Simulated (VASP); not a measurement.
# ZnCu (P4/mmm) in VASP: further runs

The runs below take ZnCu through single point, with PBEsol.

All numbers are computed with VASP 6.6.1; they aren't measurements. Logs are shortened: lines on timing, memory, paths and dates and some standing lists are left out, and cuts for length are marked.

**1. The cell of the first run**

It takes space group P4/mmm (No. 123, tetragonal). Conventional cell: a = 2.945 Å, b = 2.945 Å, c = 3.181 Å, α = 90.00°, β = 90.00°, γ = 90.00°. Within 3.5 Å of Zn (site symmetry 4/mmm) lie 8 Cu at 2.62 Å and 6 Zn at 2.94 to 3.18 Å. Cu (site symmetry 4/mmm) has 8 Zn at 2.62 Å and 6 Cu at 2.94 to 3.18 Å within 3.5 Å.

**2. Single point, PBEsol (strain +0.000 along x and y, +0.080 along z)**

The input, INCAR:

```
SYSTEM = ZnCu
PREC = Accurate
ENCUT = 520
EDIFF = 1E-7
ISMEAR = 0
SIGMA = 0.15
LREAL = .FALSE.
LASPH = .TRUE.
NELM = 100
ALGO = Fast
ISIF = 2
LWAVE = .FALSE.
LCHARG = .TRUE.
GGA = PS
LELF = .TRUE.
LVHAR = .TRUE.
NBANDS = 18
```

The input, KPOINTS:

```
Automatic mesh
0
G
  16 16 16
  0 0 0
```

The input, POSCAR:

```
ZnCu
1.0
    2.9450000000      0.0000000000      0.0000000000
    0.0000000000      2.9450000000      0.0000000000
    0.0000000000      0.0000000000      3.1806000000
Zn Cu
1 1
Direct
    0.5000000000      0.5000000000      0.5000000000
    0.0000000000      0.0000000000      0.0000000000
```

Potentials or basis: VASP PAW PBE potentials, release 64 (Zn, Cu).

Run with:

```
cat potpaw_PBE.64/Zn/POTCAR potpaw_PBE.64/Cu/POTCAR > POTCAR
mpirun -np 1 vasp_std > vasp.out
```

OUTCAR:

```text
SYSTEM = ZnCu
   PREC = Accurate
   ENCUT = 520
   EDIFF = 1E-7
   ISMEAR = 0
   LREAL = .FALSE.
   LASPH = .TRUE.
   NELM = 100
   ISIF = 2
   GGA = PS

 ion  position               nearest neighbor table
   1  0.500  0.500  0.500-   2 2.62   2 2.62   2 2.62   2 2.62   2 2.62   2 2.62   2 2.62   2 2.62

   2  0.000  0.000  0.000-   1 2.62   1 2.62   1 2.62   1 2.62   1 2.62   1 2.62   1 2.62   1 2.62

  LATTYP: Found a simple tetragonal cell.
 ALAT       =     2.9450000000
 C/A-ratio  =     1.0800000000

  Lattice vectors:

 A1 = (   2.9450000000,   0.0000000000,   0.0000000000)
 A2 = (   0.0000000000,   2.9450000000,   0.0000000000)
 A3 = (   0.0000000000,   0.0000000000,   3.1806000000)

Analysis of symmetry for initial positions (statically):
=====================================================================
 Subroutine PRICEL returns:
 Original cell was already a primitive cell.

 Routine SETGRP: Setting up the symmetry group for a
 simple tetragonal supercell.

 Subroutine GETGRP returns: Found 16 space group operations
 (whereof 16 operations were pure point group operations)
 out of a pool of 16 trial point group operations.

The static configuration has the point symmetry D_4h.

Analysis of symmetry for dynamics (positions and initial velocities):
=====================================================================
 Subroutine PRICEL returns:
 Original cell was already a primitive cell.

 Routine SETGRP: Setting up the symmetry group for a
 simple tetragonal supercell.

 Subroutine GETGRP returns: Found 16 space group operations
 (whereof 16 operations were pure point group operations)
 out of a pool of 16 trial point group operations.

The dynamic configuration has the point symmetry D_4h.

 Subroutine INISYM returns: Found 16 space group operations
 (whereof 16 operations are pure point group operations),
 and found     1 'primitive' translations

----------------------------------------------------------------------------------------

                                     Primitive cell

  volume of cell :      27.5854

  direct lattice vectors                    reciprocal lattice vectors
     2.945000000  0.000000000  0.000000000     0.339558574  0.000000000  0.000000000
     0.000000000  2.945000000  0.000000000     0.000000000  0.339558574  0.000000000
     0.000000000  0.000000000  3.180600000     0.000000000  0.000000000  0.314406087

  length of vectors
     2.945000000  2.945000000  3.180600000     0.339558574  0.339558574  0.314406087

  position of ions in fractional coordinates (direct lattice)
     0.500000000  0.500000000  0.500000000
     0.000000000  0.000000000  0.000000000

  ion indices of the primitive-cell ions
   primitive index   ion index
                 1           1
                 2           2

----------------------------------------------------------------------------------------

 KPOINTS: Automatic mesh

Automatic generation of k-mesh.
 Grid dimensions read from file:
 generate k-points for:   16   16   16

 Generating k-lattice:

  Cartesian coordinates                     Fractional coordinates (reciprocal lattice)
     0.021222411  0.000000000  0.000000000     0.062500000  0.000000000  0.000000000
     0.000000000  0.021222411  0.000000000     0.000000000  0.062500000  0.000000000
     0.000000000  0.000000000  0.019650380     0.000000000  0.000000000  0.062500000

  Length of vectors
     0.021222411  0.021222411  0.019650380

  Shift w.r.t. Gamma in fractional coordinates (k-lattice)
     0.000000000  0.000000000  0.000000000

 Subroutine IBZKPT returns following result:
 ===========================================

 Found    405 irreducible k-points:

 Following reciprocal coordinates:
            Coordinates               Weight
  0.000000  0.000000  0.000000      1.000000
  0.062500  0.000000  0.000000      4.000000
  0.125000  0.000000  0.000000      4.000000
  0.187500  0.000000  0.000000      4.000000
  0.250000  0.000000  0.000000      4.000000
  0.312500  0.000000  0.000000      4.000000
[... 16 lines left out ...]
  0.437500  0.125000  0.000000      8.000000
  0.500000  0.125000  0.000000      4.000000
 [... further k-points ...]
   k-points           NKPTS =    405   k-points in BZ     NKDIM =    405   number of bands    NBANDS=     18
   number of dos      NEDOS =    301   number of ions     NIONS =      2
   total plane-waves  NPLWV =  13824
   dimension x,y,z NGX =    24 NGY =   24 NGZ =   24
   dimension x,y,z NGXF=    48 NGYF=   48 NGZF=   48
   ions per type =               1   1
   NGX,Y,Z   is equivalent  to a cutoff of  13.55, 13.55, 12.54 a.u.
   NGXF,Y,Z  is equivalent  to a cutoff of  27.10, 27.10, 25.09 a.u.
 SYSTEM =  ZnCu
   PREC   = accura    normal or accurate (medium, high low for compatibility)
   ISTART =      0    job   : 0-new  1-cont  2-samecut
   ICHARG =      2    charge: 1-file 2-atom 10-const
   ISPIN  =      1    spin polarized calculation?
   LNONCOLLINEAR =      F non collinear calculations
   LSORBIT =      F    spin-orbit coupling
   LASPH  =      T    aspherical Exc in radial PAW
   ENCUT  =  520.0 eV  38.22 Ry    6.18 a.u.   5.48  5.48  5.91*2*pi/ulx,y,z
   NELM   =    100;   NELMIN=  2; NELMDL= -5     # of ELM steps
   EDIFF  = 0.1E-06   stopping-criterion for ELM
   LREAL  =      F    real-space projection
   EDIFFG = 0.1E-05   stopping-criterion for IOM
   NSW    =      0    number of steps for IOM
   IBRION =     -1    ionic relax: 0-MD 1-quasi-New 2-CG
   NFREE  =      0    steps in history (QN), initial steepest desc. (CG)
   ISIF   =      2    stress and relaxation
   ISYM   =      2    0-nonsym 1-usesym 2-fastsym
   POTIM  = 0.5000    time-step for ionic-motion
   TEBEG  =    0.0;   TEEND  =   0.0 temperature during run
   PSTRESS=    0.0 pullay stress
   NELECT =      23.0000    total number of electrons
   NUPDOWN=      -1.0000    fix difference up-down
   EMIN   =  10.00;   EMAX   =-10.00  energy-range for DOS
   EFERMI =   0.00;   METHOD = LEGACY
   ISMEAR =     0;   SIGMA  =   0.15  broadening in eV -4-tet -1-fermi 0-gaus
   EFERMI_NEDOS =   21; number of points for ismear=-14 and -15
   IALGO  =     68    algorithm
   IMIX   =      4    mixing-type and parameters
     AMIX     =   0.40;   BMIX     =  1.00
     AMIX_MAG =   1.60;   BMIX_MAG =  1.00
  volume/ion in A,a.u.               =      13.79        93.08
  Fermi-wavevector in a.u.,A,eV,Ry     =   1.540840  2.911765 32.302790  2.374188
  Thomas-Fermi vector in A             =   2.646870
   LORBIT       =      0    0 simple, 1 ext, 2 COOP (PROOUT), +10 PAW based schemes
   GGA     = PS    functional components
   LHFCALC =     F    Hartree Fock is set to
   AEXX    =    0.0000 exact exchange contribution
   IVDW    =     0    specifies the selected vdW correction
   LEPSILON=     F    determine dielectric tensor
   LRPA    =     F    only Hartree local field effects (RPA)
 non-spin polarized calculation
 RMM-DIIS sequential band-by-band and
 Gauss-broadening in eV      SIGMA  =   0.15
  energy-cutoff  :      520.00
  volume of cell :       27.59
 maximum number of plane-waves:       764
 NGX is ok and might be reduce to    24
   NGX = 11   NGY = 11   NGZ = 11

 number of electron      23.0000028 magnetization

 Free energy of the ion-electron system (eV)
  ---------------------------------------------------
  ext. energy  EPLUGINS =         0.00000000
  ---------------------------------------------------
  free energy    TOTEN  =        -5.98490717 eV

  energy without entropy =       -5.97798484  energy(sigma->0) =       -5.98144600

 E-fermi :   4.6518     XC(G=0): -12.1382

 val. band max:        4.6468782446   @ k =   0.3750   0.3125   0.0625
 cond. band min:       4.6519943042   @ k =   0.3125   0.0000   0.0000
 fundamental gap:      0.0051160596
 Fermi energy:         4.6517503387

 k-point     1 :       0.0000    0.0000    0.0000
  band No.  band energies     occupation
      1      -5.1266      2.00000
      2      -2.9499      2.00000
      3      -2.9149      2.00000
      4      -2.3637      2.00000
      5      -2.3637      2.00000
      6      -2.2877      2.00000
[... 10 lines left out ...]
     17      16.7231      0.00000
     18      26.6394      0.00000

 k-point     2 :       0.0625    0.0000    0.0000
  band No.  band energies     occupation
      1      -5.0559      2.00000
      2      -2.9379      2.00000
      3      -2.9045      2.00000
      4      -2.3716      2.00000
      5      -2.3608      2.00000
      6      -2.2946      2.00000
[... 10 lines left out ...]
     17      17.3978      0.00000
     18      25.7182      0.00000

 k-point     3 :       0.1250    0.0000    0.0000
  band No.  band energies     occupation
      1      -4.8455      2.00000
      2      -2.9082      2.00000
      3      -2.8691      2.00000
      4      -2.3940      2.00000
      5      -2.3525      2.00000
      6      -2.3142      2.00000
[... 10 lines left out ...]
     17      19.2256      0.00000
     18      23.9610      0.00000

 k-point     4 :       0.1875    0.0000    0.0000
  band No.  band energies     occupation
      1      -4.5020      2.00000
      2      -2.8716      2.00000
      3      -2.8020      2.00000
      4      -2.4273      2.00000
      5      -2.3433      2.00000
      6      -2.3400      2.00000
[... 375 lines left out ...]
      4      -2.5467      2.00000
      5      -2.3492      2.00000
      6      -1.8806      2.00000
[... 10 lines left out ...]
     17      17.6798      0.00000
     18      18.9781      0.00000

 k-point    23 :       0.4375    0.1250    0.0000
  band No.  band energies     occupation
      1      -2.8162      2.00000
      2      -2.7002      2.00000
      3      -2.6056      2.00000
      4      -2.5697      2.00000
      5      -2.3448      2.00000
      6      -1.1864      2.00000
[... 10 lines left out ...]
     17      16.3160      0.00000
     18      17.9668      0.00000

 k-point    24 :       0.5000    0.1250    0.0000
  band No.  band energies     occupation
      1      -2.7674      2.00000
      2      -2.6917      2.00000
      3      -2.6213      2.00000
      4      -2.5777      2.00000
      5      -2.3433      2.00000
      6      -0.5542      2.00000
[... 10 lines left out ...]
     17      16.5668      0.00000
     18      17.3627      0.00000

 [... further k-points ...]

------------------------ aborting loop because EDIFF is reached ----------------------------------------

  FORCE on cell =-STRESS in cart. coord.  units (eV):
  Direction    XX          YY          ZZ          XY          YZ          ZX
  --------------------------------------------------------------------------------------
  -------------------------------------------------------------------------------------
  Total       -1.9220780     -1.9220780     -1.9369930      0.0000000      0.0000000      0.0000000
  in kB     -111.6353985   -111.6353985   -112.5016720      0.0000000      0.0000000      0.0000000
  external PRESSURE =    -111.9241564 kB  Pullay stress =       0.0000000 kB

 VOLUME and BASIS-vectors are now :
 -----------------------------------------------------------------------------
  energy-cutoff  :      520.00
  volume of cell :       27.59
      direct lattice vectors                 reciprocal lattice vectors
     2.945000000  0.000000000  0.000000000     0.339558574  0.000000000  0.000000000
     0.000000000  2.945000000  0.000000000     0.000000000  0.339558574  0.000000000
     0.000000000  0.000000000  3.180600000     0.000000000  0.000000000  0.314406087

 POSITION                                       TOTAL-FORCE (eV/Angst)
 -----------------------------------------------------------------------------------
      1.47250      1.47250      1.59030         0.000000      0.000000      0.000000
      0.00000      0.00000      0.00000         0.000000      0.000000      0.000000
 -----------------------------------------------------------------------------------
    total drift:                                0.000000      0.000000     -0.000000

  FREE ENERGIE OF THE ION-ELECTRON SYSTEM (eV)
  ---------------------------------------------------
  free  energy   TOTEN  =        -5.9849071712 eV

  energy  without entropy=       -5.9779848373  energy(sigma->0) =       -5.98144600
```

Run time: 4.5 min. Hardware: 1 thread of Oxide Virtual Turin-like, shared host; peak memory 0.28 GiB.

What came out:

| Item | Value |
| --- | --- |
| Free energy | -5.9849 eV |
| Pressure | -11.2 GPa |
| Band gap on the k mesh | zero (an odd number of electrons rules out a gap without spin polarisation) |

Stress tensor (GPa, compression positive):
```
-11.16   0.00   0.00
  0.00 -11.16   0.00
  0.00   0.00 -11.25
```

Caveat: the cell differs from its parent crystal (strain +0.000 along x and y, +0.080 along z); the cell stands under tension; the PAW data sets were made with another functional, which shifts forces and pressure a little.

**3. Single point, PBEsol (strain +0.040 along x and y, +0.080 along z)**

The input, INCAR:

```
PREC = Accurate
ENCUT = 520
EDIFF = 1E-7
ISMEAR = 0
SIGMA = 0.15
LREAL = False
LASPH = True
NELM = 60
ALGO = Fast
ISIF = 2
LWAVE = False
LCHARG = True
GGA = PS
LELF = True
LVHAR = True
NBANDS = 18
```

The input, KPOINTS:

```
regular mesh
0
Gamma
  16 16 16
```

The input, POSCAR:

```
ZnCu
1.0
    3.0628000000      0.0000000000      0.0000000000
    0.0000000000      3.0628000000      0.0000000000
    0.0000000000      0.0000000000      3.1806000000
Zn Cu
1 1
Direct
    0.5000000000      0.5000000000      0.5000000000
    0.0000000000      0.0000000000      0.0000000000
```

Potentials or basis: VASP PAW PBE potentials, release 64 (Zn, Cu).

Run with:

```
cat potpaw_PBE.64/Zn/POTCAR potpaw_PBE.64/Cu/POTCAR > POTCAR
mpirun -np 1 vasp_std > vasp.out
```

It took 2.1 min on 1 thread of Oxide Virtual Turin-like, shared host; peak memory 0.29 GiB.

Results (log left out):

- Free energy: -5.7929 eV
- Pressure: -15.8 GPa
- Band gap on the k mesh: zero (an odd number of electrons rules out a gap without spin polarisation)

Levels at points of the mesh, in eV from the Fermi level:
```csv
k point,band 10,band 11,band 12,band 13,band 14,band 15
"(0.00, 0.00, 0.00)",-2.44,-2.41,4.95,6.11,6.11,9.38
"(0.50, 0.00, 0.00)",-2.81,-2.48,-1.77,9.86,10.48,10.91
"(0.50, 0.50, 0.00)",-2.19,-1.27,-1.27,1.37,1.83,11.82
"(0.00, 0.00, 0.50)",-2.81,-2.45,-1.97,10.58,10.58,11.31
"(0.50, 0.00, 0.50)",-2.24,-1.52,-1.45,1.06,1.47,12.64
"(0.50, 0.50, 0.50)",-2.18,2.83,3.99,3.99,3.99,3.99
```

Caveat: the cell differs from its parent crystal (strain +0.040 along x and y, +0.080 along z); the cell stands under tension; the PAW data sets were made with another functional, which shifts forces and pressure a little.

The gap in the log of VASP goes by the Fermi energy; the results here count the filled bands.